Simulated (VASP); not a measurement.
# CoO (Fm-3m) in VASP: notebook

The runs below take CoO through single point, with PBE.

Everything below comes from runs of VASP 6.6.1. Logs are shortened: lines on timing, memory, paths and dates and some standing lists are left out, and cuts for length are marked.

## (1) The cell of the first run

Symmetry: Fm-3m, No. 225, cubic system. Conventional cell: a = 4.263 Å, b = 4.263 Å, c = 4.263 Å, α = 90.00°, β = 90.00°, γ = 90.00°. Within 2.8 Å of Co (site symmetry m-3m) lie 6 O at 2.13 Å. O (site symmetry m-3m) has 6 Co at 2.13 Å within 2.8 Å.

## (2) Single point, PBE

INCAR

```
SYSTEM = CoO
ALGO = Normal
EDIFF = 1E-7
ENCUT = 520
GGA = PE
ISIF = 2
ISMEAR = -1
LASPH = .TRUE.
LCHARG = .FALSE.
LREAL = .FALSE.
LWAVE = .FALSE.
NBANDS = 14
NELM = 100
PREC = Accurate
SIGMA = 0.02
```

KPOINTS

```
k-points
0
G
  16 16 16
  0 0 0
```

POSCAR

```
CoO
1.0
    0.0000000000      2.1315000000      2.1315000000
    2.1315000000      0.0000000000      2.1315000000
    2.1315000000      2.1315000000      0.0000000000
Co O
1 1
Direct
    0.0000000000      0.0000000000      0.0000000000
    0.5000000000      0.5000000000      0.5000000000
```

Potentials or basis: VASP PAW PBE potentials, release 64 (Co, O).

On the command line:

```sh
> cat potpaw_PBE.64/Co/POTCAR potpaw_PBE.64/O/POTCAR > POTCAR
> mpirun -np 1 vasp_std > vasp.out
```

OUTCAR:

```text
SYSTEM = CoO
   EDIFF = 1E-7
   ENCUT = 520
   GGA = PE
   ISIF = 2
   ISMEAR = -1
   LASPH = .TRUE.
   LREAL = .FALSE.
   NELM = 100
   PREC = Accurate

 ion  position               nearest neighbor table
   1  0.000  0.000  0.000-   2 2.13   2 2.13   2 2.13   2 2.13   2 2.13   2 2.13
   2  0.500  0.500  0.500-   1 2.13   1 2.13   1 2.13   1 2.13   1 2.13   1 2.13

  LATTYP: Found a face centered cubic cell.
 ALAT       =     4.2630000000

  Lattice vectors:

 A1 = (   0.0000000000,   2.1315000000,   2.1315000000)
 A2 = (   2.1315000000,   0.0000000000,   2.1315000000)
 A3 = (   2.1315000000,   2.1315000000,   0.0000000000)

Analysis of symmetry for initial positions (statically):
=====================================================================
 Subroutine PRICEL returns:
 Original cell was already a primitive cell.

 Routine SETGRP: Setting up the symmetry group for a
 face centered cubic supercell.

 Subroutine GETGRP returns: Found 48 space group operations
 (whereof 48 operations were pure point group operations)
 out of a pool of 48 trial point group operations.

The static configuration has the point symmetry O_h .

Analysis of symmetry for dynamics (positions and initial velocities):
=====================================================================
 Subroutine PRICEL returns:
 Original cell was already a primitive cell.

 Routine SETGRP: Setting up the symmetry group for a
 face centered cubic supercell.

 Subroutine GETGRP returns: Found 48 space group operations
 (whereof 48 operations were pure point group operations)
 out of a pool of 48 trial point group operations.

The dynamic configuration has the point symmetry O_h .

 Subroutine INISYM returns: Found 48 space group operations
 (whereof 48 operations are pure point group operations),
 and found     1 'primitive' translations

----------------------------------------------------------------------------------------

                                     Primitive cell

  volume of cell :      19.3681

  direct lattice vectors                    reciprocal lattice vectors
     0.000000000  2.131500000  2.131500000    -0.234576589  0.234576589  0.234576589
     2.131500000  0.000000000  2.131500000     0.234576589 -0.234576589  0.234576589
     2.131500000  2.131500000  0.000000000     0.234576589  0.234576589 -0.234576589

  length of vectors
     3.014396208  3.014396208  3.014396208     0.406298571  0.406298571  0.406298571

  position of ions in fractional coordinates (direct lattice)
     0.000000000  0.000000000  0.000000000
     0.500000000  0.500000000  0.500000000

  ion indices of the primitive-cell ions
   primitive index   ion index
                 1           1
                 2           2

----------------------------------------------------------------------------------------

 KPOINTS: k-points

Automatic generation of k-mesh.
 Grid dimensions read from file:
 generate k-points for:   16   16   16

 Generating k-lattice:

  Cartesian coordinates                     Fractional coordinates (reciprocal lattice)
    -0.014661037  0.014661037  0.014661037     0.062500000  0.000000000  0.000000000
     0.014661037 -0.014661037  0.014661037     0.000000000  0.062500000  0.000000000
     0.014661037  0.014661037 -0.014661037     0.000000000  0.000000000  0.062500000

  Length of vectors
     0.025393661  0.025393661  0.025393661

  Shift w.r.t. Gamma in fractional coordinates (k-lattice)
     0.000000000  0.000000000  0.000000000

 Subroutine IBZKPT returns following result:
 ===========================================

 Found    145 irreducible k-points:

 Following reciprocal coordinates:
            Coordinates               Weight
  0.000000  0.000000  0.000000      1.000000
  0.062500  0.000000  0.000000      8.000000
  0.125000  0.000000  0.000000      8.000000
  0.187500  0.000000  0.000000      8.000000
  0.250000  0.000000  0.000000      8.000000
  0.312500  0.000000  0.000000      8.000000
[... 16 lines left out ...]
 -0.125000  0.062500  0.000000     24.000000
 -0.062500  0.062500  0.000000     12.000000
 [... further k-points ...]
   k-points           NKPTS =    145   k-points in BZ     NKDIM =    145   number of bands    NBANDS=     14
   number of dos      NEDOS =    301   number of ions     NIONS =      2
   total plane-waves  NPLWV =  13824
   dimension x,y,z NGX =    24 NGY =   24 NGZ =   24
   dimension x,y,z NGXF=    48 NGYF=   48 NGZF=   48
   ions per type =               1   1
   NGX,Y,Z   is equivalent  to a cutoff of  13.24, 13.24, 13.24 a.u.
   NGXF,Y,Z  is equivalent  to a cutoff of  26.47, 26.47, 26.47 a.u.
 SYSTEM =  CoO
   PREC   = accura    normal or accurate (medium, high low for compatibility)
   ISTART =      0    job   : 0-new  1-cont  2-samecut
   ICHARG =      2    charge: 1-file 2-atom 10-const
   ISPIN  =      1    spin polarized calculation?
   LNONCOLLINEAR =      F non collinear calculations
   LSORBIT =      F    spin-orbit coupling
   LASPH  =      T    aspherical Exc in radial PAW
   ENCUT  =  520.0 eV  38.22 Ry    6.18 a.u.   5.60  5.60  5.60*2*pi/ulx,y,z
   NELM   =    100;   NELMIN=  2; NELMDL= -5     # of ELM steps
   EDIFF  = 0.1E-06   stopping-criterion for ELM
   LREAL  =      F    real-space projection
   EDIFFG = 0.1E-05   stopping-criterion for IOM
   NSW    =      0    number of steps for IOM
   IBRION =     -1    ionic relax: 0-MD 1-quasi-New 2-CG
   NFREE  =      0    steps in history (QN), initial steepest desc. (CG)
   ISIF   =      2    stress and relaxation
   ISYM   =      2    0-nonsym 1-usesym 2-fastsym
   POTIM  = 0.5000    time-step for ionic-motion
   TEBEG  =    0.0;   TEEND  =   0.0 temperature during run
   PSTRESS=    0.0 pullay stress
   NELECT =      15.0000    total number of electrons
   NUPDOWN=      -1.0000    fix difference up-down
   EMIN   =  10.00;   EMAX   =-10.00  energy-range for DOS
   EFERMI =   0.00;   METHOD = LEGACY
   ISMEAR =    -1;   SIGMA  =   0.02  broadening in eV -4-tet -1-fermi 0-gaus
   EFERMI_NEDOS =   21; number of points for ismear=-14 and -15
   IALGO  =     38    algorithm
   IMIX   =      4    mixing-type and parameters
     AMIX     =   0.40;   BMIX     =  1.00
     AMIX_MAG =   1.60;   BMIX_MAG =  1.00
  volume/ion in A,a.u.               =       9.68        65.35
  Fermi-wavevector in a.u.,A,eV,Ry     =   1.503407  2.841027 30.752334  2.260233
  Thomas-Fermi vector in A             =   2.614521
   LORBIT       =      0    0 simple, 1 ext, 2 COOP (PROOUT), +10 PAW based schemes
   GGA     = PE    functional components
   LHFCALC =     F    Hartree Fock is set to
   AEXX    =    0.0000 exact exchange contribution
   IVDW    =     0    specifies the selected vdW correction
   LEPSILON=     F    determine dielectric tensor
   LRPA    =     F    only Hartree local field effects (RPA)
 non-spin polarized calculation
  energy-cutoff  :      520.00
  volume of cell :       19.37
 maximum number of plane-waves:       544
   NGX = 11   NGY = 11   NGZ = 11

 number of electron      15.0000008 magnetization

 Free energy of the ion-electron system (eV)
  ---------------------------------------------------
  ext. energy  EPLUGINS =         0.00000000
  ---------------------------------------------------
  free energy    TOTEN  =       -12.57185151 eV

  energy without entropy =      -12.56705452  energy(sigma->0) =      -12.56945302

 E-fermi :   7.6800     XC(G=0): -12.4057

 val. band max:        7.6782913928   @ k =   0.5000   0.4375   0.0625
 cond. band min:       7.6799825040   @ k =  -0.3750   0.3750   0.1250
 fundamental gap:      0.0016911112
 Fermi energy:         7.6799534785

 k-point     1 :       0.0000    0.0000    0.0000
  band No.  band energies     occupation
      1     -12.6122      2.00000
      2       4.3805      2.00000
      3       4.3805      2.00000
      4       4.3805      2.00000
      5       6.3273      2.00000
      6       6.3273      2.00000
      7       6.3273      2.00000
      8       6.6949      2.00000
      9       6.6949      2.00000
     10       9.0037      0.00000
     11      24.7444      0.00000
     12      26.3352      0.00000
     13      26.3352      0.00000
     14      26.3352      0.00000

 k-point     2 :       0.0625    0.0000    0.0000
  band No.  band energies     occupation
      1     -12.5736      2.00000
      2       4.0696      2.00000
      3       4.2332      2.00000
      4       4.2332      2.00000
      5       6.3697      2.00000
      6       6.3697      2.00000
      7       6.3980      2.00000
      8       6.8487      2.00000
      9       6.8487      2.00000
     10       9.2699      0.00000
     11      23.9211      0.00000
     12      26.2094      0.00000
     13      26.2094      0.00000
     14      26.7433      0.00000

 k-point     3 :       0.1250    0.0000    0.0000
  band No.  band energies     occupation
      1     -12.4615      2.00000
      2       3.3511      2.00000
      3       3.8918      2.00000
      4       3.8918      2.00000
      5       6.4678      2.00000
      6       6.4678      2.00000
      7       6.5312      2.00000
      8       7.2328      2.00000
      9       7.2328      2.00000
     10       9.9336      0.00000
     11      22.4971      0.00000
     12      25.7265      0.00000
     13      25.7265      0.00000
     14      27.1539      0.00000

 k-point     4 :       0.1875    0.0000    0.0000
  band No.  band energies     occupation
      1     -12.2879      2.00000
      2       2.4968      2.00000
      3       3.4963      2.00000
      4       3.4963      2.00000
      5       6.6038      2.00000
      6       6.6039      2.00000
      7       6.6822      2.00000
      8       7.7084      0.38888
      9       7.7084      0.38827
     10      10.7655      0.00000
     11      21.0349      0.00000
     12      24.8684      0.00000
     13      24.8684      0.00000
     14      27.4342      0.00000

 k-point     5 :       0.2500    0.0000    0.0000
  band No.  band energies     occupation
      1     -12.0731      2.00000
      2       1.6514      2.00000
      3       3.1222      2.00000
      4       3.1222      2.00000
      5       6.7645      2.00000
      6       6.7645      2.00000
      7       6.8594      2.00000
      8       8.1863      0.00000
      9       8.1864      0.00000
     10      11.5953      0.00000
     11      19.6991      0.00000
[... 276 lines left out ...]
 k-point    22 :      -0.1875    0.0625    0.0000
  band No.  band energies     occupation
      1     -12.1931      2.00000
      2       2.1212      2.00000
      3       3.2451      2.00000
      4       3.4452      2.00000
      5       6.5913      2.00000
      6       6.6733      2.00000
      7       6.8624      2.00000
      8       7.5429      1.99789
      9       8.1528      0.00000
     10      11.2291      0.00000
     11      20.5705      0.00000
     12      23.5571      0.00000
     13      24.8828      0.00000
     14      27.9631      0.00000

 k-point    23 :      -0.1250    0.0625    0.0000
  band No.  band energies     occupation
      1     -12.3791      2.00000
      2       2.9032      2.00000
      3       3.6126      2.00000
      4       3.8439      2.00000
      5       6.4605      2.00000
      6       6.5669      2.00000
      7       6.6800      2.00000
      8       7.1251      2.00000
      9       7.6716      1.20492
     10      10.3993      0.00000
     11      21.9230      0.00000
     12      24.3692      0.00000
     13      26.0627      0.00000
     14      27.5078      0.00000

 k-point    24 :      -0.0625    0.0625    0.0000
  band No.  band energies     occupation
      1     -12.5108      2.00000
      2       3.6072      2.00000
      3       3.9722      2.00000
      4       4.1546      2.00000
      5       6.3786      2.00000
      6       6.4605      2.00000
      7       6.5164      2.00000
      8       6.8677      2.00000
      9       7.2070      2.00000
     10       9.6767      0.00000
     11      23.1510      0.00000
     12      25.2631      0.00000
     13      26.4742      0.00000
     14      27.3558      0.00000

 [... further k-points ...]
[... 5 lines left out ...]
  --------------------------------------------------------------------------------------
  -------------------------------------------------------------------------------------
  Total       -2.4051150     -2.4051150     -2.4051150     -0.0000000     -0.0000000      0.0000000
  in kB     -198.9575487   -198.9575487   -198.9575487     -0.0000000     -0.0000000      0.0000000
  external PRESSURE =    -198.9575487 kB  Pullay stress =       0.0000000 kB

 VOLUME and BASIS-vectors are now :
 -----------------------------------------------------------------------------
  energy-cutoff  :      520.00
  volume of cell :       19.37
      direct lattice vectors                 reciprocal lattice vectors
     0.000000000  2.131500000  2.131500000    -0.234576589  0.234576589  0.234576589
     2.131500000  0.000000000  2.131500000     0.234576589 -0.234576589  0.234576589
     2.131500000  2.131500000  0.000000000     0.234576589  0.234576589 -0.234576589

 POSITION                                       TOTAL-FORCE (eV/Angst)
 -----------------------------------------------------------------------------------
      0.00000      0.00000      0.00000         0.000000     -0.000000      0.000000
      2.13150      2.13150      2.13150        -0.000000      0.000000     -0.000000
 -----------------------------------------------------------------------------------
    total drift:                                0.000000     -0.000000     -0.000000

  FREE ENERGIE OF THE ION-ELECTRON SYSTEM (eV)
  ---------------------------------------------------
  free  energy   TOTEN  =       -12.5718515121 eV

  energy  without entropy=      -12.5670545191  energy(sigma->0) =      -12.56945302
```

It took 21 s on 1 thread of Intel Xeon 6975P-C, shared host; peak memory 0.17 GiB.

Results:

```
Free energy : -12.5719 eV
Pressure    : -19.9 GPa
```

Levels at points of the mesh, in eV from the Fermi level:
```tsv
k point	band 4	band 5	band 6	band 7	band 8	band 9	band 10	band 11
(0.00, 0.00, 0.00)	-3.30	-1.35	-1.35	-1.35	-0.99	-0.99	1.32	17.06
(0.50, 0.00, 0.00)	-5.31	-0.48	-0.48	-0.19	1.57	1.57	5.38	9.62
(0.50, 0.50, 0.00)	-4.43	-2.39	-0.57	-0.19	-0.19	-0.14	6.54	9.91
```

Caveat: an odd number of electrons without spin polarisation forces a metal; a magnetic or distorted state may lie lower; the run has no spin polarisation; semilocal functionals often make such compounds metallic where correlation or magnetic order opens a gap, which also shifts bond lengths. Spin polarisation is off, so any magnetic state and its effect on volume and gap are missing.

## (3) Single point, PBE, collinear spin, ferromagnetic start

INCAR

```
SYSTEM = CoO
PREC = Accurate ; ENCUT = 520
EDIFF = 1E-6 ; ISMEAR = -1
SIGMA = 0.02 ; LREAL = .FALSE.
LASPH = .TRUE. ; NELM = 150
ALGO = Normal ; ISIF = 2
LWAVE = .FALSE. ; LCHARG = .TRUE.
ISPIN = 2 ; MAGMOM = 2 0
LORBIT = 11 ; LMAXMIX = 4
GGA = PE ; LELF = .TRUE.
LVHAR = .TRUE. ; NBANDS = 18
```

KPOINTS

```
Automatic mesh
0
G
  16 16 16
  0 0 0
```

POSCAR is that of step 2.

Potentials or basis: VASP PAW PBE potentials, release 64 (Co, O).

On the command line:

```sh
> cat potpaw_PBE.64/Co/POTCAR potpaw_PBE.64/O/POTCAR > POTCAR
> mpirun -np 1 vasp_std > vasp.out
```

It took 59 s on 1 thread of Intel Xeon 6975P-C, shared host; peak memory 0.21 GiB.

Results (log left out):

```yaml
Free_energy: -13.0473 eV
Pressure: -2.3 GPa
Net_moment: 2.95 μB per cell
Site_moments: Co +2.58; O +0.31 μB
Valence_electrons_inside_the_program's_atomic_spheres: Co 7.79; O 4.98
```

Levels at points of the mesh, in eV from the Fermi level:
Spin up:
```
           k point  band 6  band 7  band 8  band 9  band 10  band 11  band 12  band 13
(0.00, 0.00, 0.00)   -3.10   -3.09   -3.09   -3.09     0.99    16.86    18.12    18.12
(0.50, 0.00, 0.00)   -2.38   -1.82    0.09    0.09     5.07     9.32    13.43    13.43
(0.50, 0.50, 0.00)   -2.94   -2.44   -2.10   -2.10     5.85     9.81    11.67    15.73
```
Spin down:
| k point | band 2 | band 3 | band 4 | band 5 | band 6 | band 7 | band 8 | band 9 | band 10 | band 11 |
| --- | --- | --- | --- | --- | --- | --- | --- | --- | --- | --- |
| (0.00, 0.00, 0.00) | -2.52 | -2.52 | -2.52 | -1.09 | -1.09 | -1.09 | 0.07 | 0.07 | 1.54 | 16.76 |
| (0.50, 0.00, 0.00) | -7.53 | -4.58 | -4.58 | -0.13 | -0.13 | 0.18 | 2.70 | 2.70 | 5.36 | 10.12 |
| (0.50, 0.50, 0.00) | -6.34 | -3.77 | -3.77 | -2.20 | 0.12 | 0.12 | 0.53 | 0.99 | 6.71 | 10.29 |

Caveat: a cell with one magnetic atom can't hold antiferromagnetic order, which such compounds often take; semilocal functionals often make such compounds metallic where correlation or magnetic order opens a gap, which also shifts bond lengths. With open d or f shells a metallic result of PBE can be an artefact of self-interaction; +U or a hybrid may open a gap.
